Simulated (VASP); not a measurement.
A run of VASP 6.6.1:

The input INCAR:

```
SYSTEM = FeGe
ALGO = Normal ; EDIFF = 1E-6
ENCUT = 520 ; GGA = PE
ISIF = 2 ; ISMEAR = 0
ISPIN = 2 ; LASPH = .True.
LCHARG = .True. ; LELF = .True.
LMAXMIX = 4 ; LORBIT = 11
LREAL = .False. ; LVHAR = .True.
LWAVE = .False. ; MAGMOM = 4 4 4 4 0 0 0 0
NBANDS = 58 ; NELM = 150
PREC = Accurate ; SIGMA = 0.1
```

The input KPOINTS:

```
k-points
0
Gamma
  4 4 4
  0 0 0
```

Contents of POSCAR:

```
FeGe
1.0
    4.6890001300      0.0000000000      0.0000000000
    0.0000000000      4.6890001300      0.0000000000
    0.0000000000      0.0000000000      4.6890001300
Fe Ge
4 4
Direct
    0.1350000000      0.1350000000      0.1350000000
    0.3650000000      0.8650000000      0.6350000000
    0.6350000000      0.3650000000      0.8650000000
    0.8650000000      0.6350000000      0.3650000000
    0.8420000000      0.8420000000      0.8420000000
    0.6580000000      0.1580000000      0.3420000000
    0.3420000000      0.6580000000      0.1580000000
    0.1580000000      0.3420000000      0.6580000000
```

Potentials or basis: VASP PAW PBE potentials, release 64 (Fe, Ge_d).

Command:

```sh
$ cat potpaw_PBE.64/Fe/POTCAR potpaw_PBE.64/Ge_d/POTCAR > POTCAR
$ mpirun -np 1 vasp_std > vasp.out
```

Hardware: 1 thread of Intel Xeon 8481C, on a shared host.

**Question.** Estimate the wall time of this run.

**Answer.** Wall time 100 s on 1 thread of Intel Xeon 8481C, with other jobs on the host, peak memory 0.29 GiB. Counts: scf iterations 16, k points 11.
